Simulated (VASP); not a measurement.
Here is a VASP 6.6.1 calculation.

INCAR

```
PREC = Accurate
ENCUT = 600
EDIFF = 1E-7
ISMEAR = 0
SIGMA = 0.1
LREAL = F
LASPH = T
NELM = 100
ALGO = Fast
ISIF = 3
LWAVE = F
LCHARG = F
GGA = PE
IBRION = 2
NSW = 100
EDIFFG = -0.01
```

File KPOINTS:

```
regular mesh
0
Gamma
  16 16 16
```

POSCAR

```
LiY
1.0
    3.7179228284      0.0000000000      0.0000000000
    0.0000000000      3.7179228284      0.0000000000
    0.0000000000      0.0000000000      3.7179228284
Li Y
1 1
Direct
    0.0000000000      0.0000000000      0.0000000000
    0.5000000000      0.5000000000      0.5000000000
```

Potentials or basis: VASP PAW PBE potentials, release 64 (Li_sv, Y_sv).

Launch:

```bash
$ cat potpaw_PBE.64/Li_sv/POTCAR potpaw_PBE.64/Y_sv/POTCAR > POTCAR
$ mpirun -np 1 vasp_std > vasp.out
```

(1) Estimate the relaxed volume.

(2) Estimate the space group after relaxing (to 0.1 Å).

(3) What does it give for the relaxed cell?

(4) Predict the band gap on the k mesh.

Answers

(1) 25.74 Å³/atom.

(2) Pm-3m (No. 221).

(3) a = 3.720 Å, b = 3.720 Å, c = 3.720 Å, α = 90.00°, β = 90.00°, γ = 90.00°.

(4) zero (bands 7 and 8 overlap by 1.15 eV).

Caveat: the cutoff is under 1.25 times the usual one of these potentials, so pressure, stress and relaxed cells hold a basis-set (Pulay) error.

Timing: the PBE cell relaxation behind this (2 atoms in its input) took 6.4 min on one MPI rank of Intel Xeon 6975P-C (Granite Rapids). The host was shared with other jobs.
